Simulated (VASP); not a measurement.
# Ga32P33 (a cell with a defect) in VASP: single point with PBEsol

Aim: the single point of Ga32P33 (a cell with a defect) with PBEsol.

Program: VASP 6.6.1. These are calculated values, not measurements. Logs are shortened: lines on timing, memory, paths and dates and some standing lists are left out, and cuts for length are marked.

### Step 1. The cell of the first run

The cell holds a defect, 65 atoms: a = 10.877 Å, b = 10.877 Å, c = 10.877 Å, α = 90.00°, β = 90.00°, γ = 90.00°.

### Step 2. Single point, PBEsol

Input file INCAR:

```
PREC = Accurate
ENCUT = 400
EDIFF = 1E-6
ISMEAR = -1
SIGMA = 0.05
LREAL = Auto
LASPH = T
NELM = 120
ALGO = Normal
ISIF = 2
LWAVE = F
LCHARG = T
GGA = PS
LELF = T
LVHAR = T
NELECT = 583.0
ISYM = 0
NBANDS = 328
GGA_COMPAT = F
```

Input file KPOINTS:

```
Automatic mesh
0
Gamma
  1 1 1
  0.25 0.25 0.25
```

Input file POSCAR:

```
Ga32P33
1.0
   10.8769760000      0.0000000000      0.0000000000
    0.0000000000     10.8769760000      0.0000000000
    0.0000000000      0.0000000000     10.8769760000
Ga P
32 33
Direct
    0.9990880000      0.9979900000      0.9971450000
    0.0037740000      0.0047650000      0.4983900000
    0.9974460000      0.5033510000      0.9966280000
    0.0002050000      0.5009100000      0.4967510000
    0.4970030000      0.0072490000      0.0101530000
    0.4985060000      0.0025960000      0.4958840000
    0.5003100000      0.5002140000      0.9922530000
    0.4958600000      0.4878010000      0.4962260000
    0.2490930000      0.2520270000      0.9996350000
    0.2448740000      0.2458390000      0.4977800000
    0.2490670000      0.7458820000      0.9950350000
    0.2494400000      0.7500180000      0.4990610000
    0.7509490000      0.2409030000      0.0085250000
    0.7504810000      0.2474860000      0.4970460000
    0.7472640000      0.7490180000      0.9944560000
    0.7560060000      0.7635410000      0.4845790000
    0.2493520000      0.9994550000      0.2473300000
    0.2447900000      0.0001190000      0.7524030000
    0.2513920000      0.5006260000      0.2502590000
    0.2530030000      0.5002240000      0.7460250000
    0.7514530000      0.9973860000      0.2485120000
    0.7508990000      0.0007570000      0.7488270000
    0.7508360000      0.5011110000      0.2454030000
    0.7579070000      0.4644420000      0.7593350000
    0.9997120000      0.2506170000      0.2472290000
    0.0032660000      0.2503250000      0.7513300000
    0.0003550000      0.7507680000      0.2474410000
    0.9933630000      0.7490340000      0.7441100000
    0.4980680000      0.2550300000      0.2503880000
    0.4964730000      0.2467900000      0.7493040000
    0.4983700000      0.7489890000      0.2462360000
    0.4936790000      0.7809910000      0.7542890000
    0.1242350000      0.1248680000      0.1227760000
    0.1246810000      0.1252510000      0.6270680000
    0.1252840000      0.6248260000      0.1245110000
    0.1244840000      0.6254130000      0.6236340000
    0.6245360000      0.1257980000      0.1347000000
    0.6246170000      0.1251080000      0.6236040000
    0.6240100000      0.6247720000      0.1215110000
    0.5791900000      0.5422400000      0.6807180000
    0.3750910000      0.3789460000      0.1225080000
    0.3670590000      0.3656100000      0.6208570000
    0.3711540000      0.8732330000      0.1233020000
    0.3670510000      0.8852440000      0.6206280000
    0.8759870000      0.3754180000      0.1230230000
    0.8826990000      0.3676400000      0.6191650000
    0.8740500000      0.8730060000      0.1214240000
    0.8795130000      0.8833800000      0.6184980000
    0.3728970000      0.1271780000      0.3714410000
    0.3719450000      0.1242440000      0.8771200000
    0.3775660000      0.6254470000      0.3767880000
    0.3792400000      0.6302580000      0.8666770000
    0.8763430000      0.1246590000      0.3717450000
    0.8756710000      0.1260290000      0.8750300000
    0.8752710000      0.6261340000      0.3715110000
    0.8677770000      0.6207190000      0.8671370000
    0.1248970000      0.3751900000      0.3729150000
    0.1265440000      0.3788480000      0.8746730000
    0.1251860000      0.8758220000      0.3734910000
    0.1209010000      0.8709330000      0.8732370000
    0.6285510000      0.3755830000      0.3712580000
    0.6238530000      0.3577400000      0.8872760000
    0.6217350000      0.8787930000      0.3681840000
    0.6237160000      0.8900280000      0.8867040000
    0.6758350000      0.7124220000      0.6696770000
```

Potentials or basis: VASP PAW PBE potentials, release 64 (Ga_d, P).

The run is started by

```
$ cat potpaw_PBE.64/Ga_d/POTCAR potpaw_PBE.64/P/POTCAR > POTCAR
$ mpirun -np 1 vasp_std > vasp.out
```

OUTCAR:

```text
PREC = Accurate
   ENCUT = 400
   EDIFF = 1E-6
   ISMEAR = -1
   LREAL = Auto
   LASPH = T
   NELM = 120
   ISIF = 2
   GGA = PS
   NELECT = 583.0
   ISYM = 0

 ion  position               nearest neighbor table
   1  0.999  0.998  0.997-  60 2.34  54 2.35  47 2.35  33 2.37
   2  0.004  0.005  0.498-  48 2.30  34 2.33  53 2.35  59 2.36
   3  0.997  0.503  0.997-  58 2.36  45 2.36  56 2.37  35 2.37
   4  0.000  0.501  0.497-  46 2.35  57 2.35  55 2.36  36 2.36
   5  0.497  0.007  0.010-  64 2.31  37 2.33  43 2.35  50 2.36
   6  0.499  0.003  0.496-  44 2.35  49 2.35  63 2.35  38 2.36
[... 23 lines left out ...]
  30  0.496  0.247  0.749-  50 2.35  38 2.36  42 2.37  62 2.37
  31  0.498  0.749  0.246-  43 2.35  39 2.35  51 2.36  63 2.36
  32  0.494  0.781  0.754-  44 2.30  65 2.31  64 2.34  52 2.39  40 2.87
  33  0.124  0.125  0.123-  25 2.35  17 2.36   9 2.36   1 2.37
  34  0.125  0.125  0.627-   2 2.33  10 2.33  18 2.33  26 2.33
  35  0.125  0.625  0.125-  27 2.35  11 2.35  19 2.36   3 2.37
  36  0.124  0.625  0.624-  12 2.35  28 2.36   4 2.36  20 2.36
  37  0.625  0.126  0.135-  13 2.31  21 2.32   5 2.33  29 2.33
  38  0.625  0.125  0.624-  14 2.35  30 2.36  22 2.36   6 2.36
  39  0.624  0.625  0.122-  23 2.35  15 2.35  31 2.35   7 2.37
  40  0.579  0.542  0.681-  65 2.13   8 2.28  24 2.29  32 2.87
  41  0.375  0.379  0.123-  19 2.34  29 2.35   9 2.36   7 2.37
  42  0.367  0.366  0.621-  10 2.29  20 2.35   8 2.36  30 2.37
  43  0.371  0.873  0.123-  17 2.34   5 2.35  31 2.35  11 2.37
  44  0.367  0.885  0.621-  32 2.30  18 2.32   6 2.35  12 2.36
  45  0.876  0.375  0.123-  25 2.34  23 2.34  13 2.35   3 2.36
  46  0.883  0.368  0.619-  24 2.30  26 2.33   4 2.35  14 2.35
  47  0.874  0.873  0.121-  21 2.35   1 2.35  27 2.35  15 2.37
  48  0.880  0.883  0.618-   2 2.30  28 2.35  22 2.37  16 2.37  65 2.95
  49  0.373  0.127  0.371-  10 2.34  29 2.35   6 2.35  17 2.36
  50  0.372  0.124  0.877-   9 2.34  30 2.35   5 2.36  18 2.36
  51  0.378  0.625  0.377-  12 2.36  31 2.36   8 2.36  19 2.37
  52  0.379  0.630  0.867-  11 2.35   7 2.37  20 2.37  32 2.39
  53  0.876  0.125  0.372-  25 2.35  14 2.35   2 2.35  21 2.36
  54  0.876  0.126  0.875-   1 2.35  13 2.35  26 2.36  22 2.36
[... 9 lines left out ...]
  64  0.624  0.890  0.887-   5 2.31  32 2.34  15 2.35  22 2.37
  65  0.676  0.712  0.670-  40 2.13  16 2.26  32 2.31  48 2.95

IMPORTANT INFORMATION: All symmetrisations will be switched off!
NOSYMM: (Re-)initialisation of all symmetry stuff for point group C_1.

----------------------------------------------------------------------------------------

                                     Primitive cell

  volume of cell :    1286.8399

  direct lattice vectors                    reciprocal lattice vectors
    10.876976000  0.000000000  0.000000000     0.091937318  0.000000000  0.000000000
     0.000000000 10.876976000  0.000000000     0.000000000  0.091937318  0.000000000
     0.000000000  0.000000000 10.876976000     0.000000000  0.000000000  0.091937318

  length of vectors
    10.876976000 10.876976000 10.876976000     0.091937318  0.091937318  0.091937318

  position of ions in fractional coordinates (direct lattice)
     0.999088000  0.997990000  0.997145000
     0.003774000  0.004765000  0.498390000
     0.997446000  0.503351000  0.996628000
     0.000205000  0.500910000  0.496751000
     0.497003000  0.007249000  0.010153000
     0.498506000  0.002596000  0.495884000
[... 57 lines left out ...]
     0.623716000  0.890028000  0.886704000
     0.675835000  0.712422000  0.669677000

  ion indices of the primitive-cell ions
   primitive index   ion index
                 1           1
                 2           2
                 3           3
                 4           4
                 5           5
                 6           6
[... 57 lines left out ...]
                64          64
                65          65

----------------------------------------------------------------------------------------

 KPOINTS: Automatic mesh

Automatic generation of k-mesh.
 Grid dimensions read from file:
 generate k-points for:    1    1    1

 Generating k-lattice:

  Cartesian coordinates                     Fractional coordinates (reciprocal lattice)
     0.091937318  0.000000000  0.000000000     1.000000000  0.000000000  0.000000000
     0.000000000  0.091937318  0.000000000     0.000000000  1.000000000  0.000000000
     0.000000000  0.000000000  0.091937318     0.000000000  0.000000000  1.000000000

  Length of vectors
     0.091937318  0.091937318  0.091937318

  Shift w.r.t. Gamma in fractional coordinates (k-lattice)
     0.250000000  0.250000000  0.250000000

 Subroutine IBZKPT returns following result:
 ===========================================

 Found      4 irreducible k-points:

 Following reciprocal coordinates:
            Coordinates               Weight
  0.250000  0.250000  0.250000      2.000000
 -0.250000  0.250000  0.250000      2.000000
 -0.250000 -0.250000  0.250000      2.000000
  0.250000 -0.250000  0.250000      2.000000
   k-points           NKPTS =      4   k-points in BZ     NKDIM =      4   number of bands    NBANDS=    328
   number of dos      NEDOS =    301   number of ions     NIONS =     65
   total plane-waves  NPLWV = 373248
   dimension x,y,z NGX =    72 NGY =   72 NGZ =   72
   dimension x,y,z NGXF=   144 NGYF=  144 NGZF=  144
   ions per type =              32  33
   NGX,Y,Z   is equivalent  to a cutoff of  11.00, 11.00, 11.00 a.u.
   NGXF,Y,Z  is equivalent  to a cutoff of  22.01, 22.01, 22.01 a.u.
 SYSTEM =  unknown system
   PREC   = accura    normal or accurate (medium, high low for compatibility)
   ISTART =      0    job   : 0-new  1-cont  2-samecut
   ICHARG =      2    charge: 1-file 2-atom 10-const
   ISPIN  =      1    spin polarized calculation?
   LNONCOLLINEAR =      F non collinear calculations
   LSORBIT =      F    spin-orbit coupling
   LASPH  =      T    aspherical Exc in radial PAW
   ENCUT  =  400.0 eV  29.40 Ry    5.42 a.u.  17.74 17.74 17.74*2*pi/ulx,y,z
   NELM   =    120;   NELMIN=  2; NELMDL= -5     # of ELM steps
   EDIFF  = 0.1E-05   stopping-criterion for ELM
   LREAL  =      T    real-space projection
   EDIFFG = 0.1E-04   stopping-criterion for IOM
   NSW    =      0    number of steps for IOM
   IBRION =     -1    ionic relax: 0-MD 1-quasi-New 2-CG
   NFREE  =      0    steps in history (QN), initial steepest desc. (CG)
   ISIF   =      2    stress and relaxation
   ISYM   =      0    0-nonsym 1-usesym 2-fastsym
   POTIM  = 0.5000    time-step for ionic-motion
   TEBEG  =    0.0;   TEEND  =   0.0 temperature during run
   PSTRESS=    0.0 pullay stress
   NELECT =     583.0000    total number of electrons
   NUPDOWN=      -1.0000    fix difference up-down
   EMIN   =  10.00;   EMAX   =-10.00  energy-range for DOS
   EFERMI =   0.00;   METHOD = LEGACY
   ISMEAR =    -1;   SIGMA  =   0.05  broadening in eV -4-tet -1-fermi 0-gaus
   EFERMI_NEDOS =   21; number of points for ismear=-14 and -15
   IALGO  =     38    algorithm
   IMIX   =      4    mixing-type and parameters
     AMIX     =   0.40;   BMIX     =  1.00
     AMIX_MAG =   1.60;   BMIX_MAG =  1.00
  volume/ion in A,a.u.               =      19.80       133.60
  Fermi-wavevector in a.u.,A,eV,Ry     =   1.257350  2.376047 21.509844  1.580929
  Thomas-Fermi vector in A             =   2.391013
   LORBIT       =      0    0 simple, 1 ext, 2 COOP (PROOUT), +10 PAW based schemes
   GGA     = PS    functional components
   LHFCALC =     F    Hartree Fock is set to
   AEXX    =    0.0000 exact exchange contribution
   IVDW    =     0    specifies the selected vdW correction
   LEPSILON=     F    determine dielectric tensor
   LRPA    =     F    only Hartree local field effects (RPA)
 non-spin polarized calculation
  energy-cutoff  :      400.00
  volume of cell :     1286.84
 maximum number of plane-waves:     23336
 NGX is ok and might be reduce to    70
   NGX = 35   NGY = 35   NGZ = 35

 number of electron     582.9999943 magnetization

 Free energy of the ion-electron system (eV)
  ---------------------------------------------------
  ext. energy  EPLUGINS =         0.00000000
  ---------------------------------------------------
  free energy    TOTEN  =      -307.94040227 eV

  energy without entropy =     -307.82235651  energy(sigma->0) =     -307.88137939

 E-fermi :   6.3488     XC(G=0): -10.1556

 val. band max:        5.3520075460   @ k =  -0.2500   0.2500   0.2500
 cond. band min:       6.3709430921   @ k =   0.2500   0.2500   0.2500
 fundamental gap:      1.0189355460
 Fermi energy:         6.3487964068

 k-point     1 :       0.2500    0.2500    0.2500
  band No.  band energies     occupation
      1      -9.9521      2.00000
      2      -9.9475      2.00000
      3      -9.9459      2.00000
      4      -9.9398      2.00000
      5      -9.9379      2.00000
      6      -9.9365      2.00000
[... 295 lines left out ...]
    302       7.2312      0.00000
    303       7.2695      0.00000

 k-point     2 :      -0.2500    0.2500    0.2500
  band No.  band energies     occupation
      1      -9.9529      2.00000
      2      -9.9478      2.00000
      3      -9.9466      2.00000
      4      -9.9392      2.00000
      5      -9.9362      2.00000
      6      -9.9352      2.00000
[... 295 lines left out ...]
    302       7.2412      0.00000
    303       7.2662      0.00000

 k-point     3 :      -0.2500   -0.2500    0.2500
  band No.  band energies     occupation
      1      -9.9522      2.00000
      2      -9.9475      2.00000
      3      -9.9457      2.00000
      4      -9.9397      2.00000
      5      -9.9381      2.00000
      6      -9.9366      2.00000
[... 295 lines left out ...]
    302       7.2314      0.00000
    303       7.2711      0.00000

 k-point     4 :       0.2500   -0.2500    0.2500
  band No.  band energies     occupation
      1      -9.9528      2.00000
      2      -9.9476      2.00000
      3      -9.9465      2.00000
      4      -9.9396      2.00000
      5      -9.9364      2.00000
      6      -9.9352      2.00000
[... 295 lines left out ...]
    302       7.2337      0.00000
    303       7.2662      0.00000
 [bands above 303 left out]

------------------------ aborting loop because EDIFF is reached ----------------------------------------

  FORCE on cell =-STRESS in cart. coord.  units (eV):
  Direction    XX          YY          ZZ          XY          YZ          ZX
  --------------------------------------------------------------------------------------
  -------------------------------------------------------------------------------------
  Total       26.5771321     33.0349199     28.3668163     -1.1750386     -1.5704302     -2.2008417
  in kB       33.0898034     41.1300587     35.3180460     -1.4629794     -1.9552609     -2.7401534
  external PRESSURE =      36.5126360 kB  Pullay stress =       0.0000000 kB

 VOLUME and BASIS-vectors are now :
 -----------------------------------------------------------------------------
  energy-cutoff  :      400.00
  volume of cell :     1286.84
      direct lattice vectors                 reciprocal lattice vectors
    10.876976000  0.000000000  0.000000000     0.091937318  0.000000000  0.000000000
     0.000000000 10.876976000  0.000000000     0.000000000  0.091937318  0.000000000
     0.000000000  0.000000000 10.876976000     0.000000000  0.000000000  0.091937318

 POSITION                                       TOTAL-FORCE (eV/Angst)
 -----------------------------------------------------------------------------------
     10.86706     10.85511     10.84592         0.035597      0.062645      0.044893
      0.04105      0.05183      5.42098         0.062027      0.049546      0.004308
     10.84920      5.47494     10.84030         0.018143      0.094568     -0.013456
      0.00223      5.44839      5.40315         0.044970      0.074861      0.056236
      5.40589      0.07885      0.11043         0.081834      0.020008     -0.013176
      5.42224      0.02824      5.39372         0.046927      0.065540      0.050728
[... 57 lines left out ...]
      6.78414      9.68081      9.64466        -0.053165      0.048021      0.026388
      7.35104      7.74900      7.28406         0.074823      0.121311      0.039054
 -----------------------------------------------------------------------------------
    total drift:                                0.004965      0.002172     -0.006607

  FREE ENERGIE OF THE ION-ELECTRON SYSTEM (eV)
  ---------------------------------------------------
  free  energy   TOTEN  =      -307.9404022682 eV

  energy  without entropy=     -307.8223565070  energy(sigma->0) =     -307.88137939
```

Wall time 78 min (1 thread of Intel Xeon 8259CL, shared host); peak memory 1.2 GiB.

What came out:

```yaml
Free_energy: -307.9404 eV
Largest_force: 0.442 eV/Å
```

Forces in eV/Å, atoms in the order of the input:
```
Ga   0.036  0.063  0.045
Ga   0.062  0.050  0.004
Ga   0.018  0.095 -0.013
Ga   0.045  0.075  0.056
Ga   0.082  0.020 -0.013
Ga   0.047  0.066  0.051
Ga   0.042  0.073  0.075
Ga   0.079  0.037  0.008
Ga  -0.005  0.056 -0.002
Ga  -0.076 -0.077  0.024
Ga   0.049  0.021  0.048
Ga  -0.003  0.053 -0.008
Ga  -0.014  0.032  0.056
Ga  -0.016  0.056 -0.018
Ga  -0.004  0.052 -0.014
Ga  -0.068 -0.015  0.143
Ga  -0.003  0.019  0.044
Ga  -0.006  0.070  0.059
Ga  -0.005  0.120  0.013
Ga   0.015  0.017  0.009
Ga   0.023  0.102 -0.010
Ga  -0.015 -0.011  0.040
Ga  -0.012  0.015  0.032
Ga  -0.014  0.111 -0.029
Ga   0.024  0.049  0.034
Ga   0.049 -0.011  0.035
Ga   0.053  0.033 -0.008
Ga   0.001  0.035  0.045
Ga   0.113  0.007 -0.018
Ga   0.028  0.050  0.041
Ga   0.025  0.056  0.023
Ga   0.086 -0.003  0.012
P   -0.035 -0.040 -0.040
P   -0.015 -0.002 -0.102
P   -0.037 -0.058 -0.007
P   -0.030 -0.057 -0.057
P   -0.095 -0.037  0.005
P   -0.043 -0.035 -0.052
P   -0.038 -0.039 -0.027
P   -0.231 -0.118 -0.358
P   -0.002 -0.074 -0.039
P    0.119  0.085  0.090
P    0.013 -0.018 -0.036
P   -0.039 -0.105 -0.109
P    0.008 -0.035 -0.035
P    0.003 -0.066 -0.024
P    0.001 -0.052 -0.008
P    0.009 -0.015  0.047
P   -0.008 -0.040 -0.009
P    0.012 -0.061 -0.007
P   -0.027 -0.106 -0.016
P    0.007  0.017  0.026
P   -0.002 -0.070 -0.002
P    0.024 -0.028 -0.032
P   -0.022 -0.076 -0.020
P    0.074 -0.066  0.053
P   -0.052 -0.049 -0.022
P   -0.026 -0.020 -0.006
P   -0.019 -0.010  0.010
P   -0.013 -0.034 -0.041
P   -0.094 -0.070  0.021
P    0.005 -0.118  0.044
P   -0.106 -0.089 -0.073
P   -0.053  0.048  0.026
P    0.075  0.121  0.039
```

Caveat: the cell carries a net charge on a neutralising background, which shifts energy and pressure; the cell is charged against a uniform background, so pressure and absolute levels hang on convention; the PAW data sets were made with another functional, which shifts forces and pressure a little; an odd number of electrons without spin polarisation forces a metal; a magnetic or distorted state may lie lower.
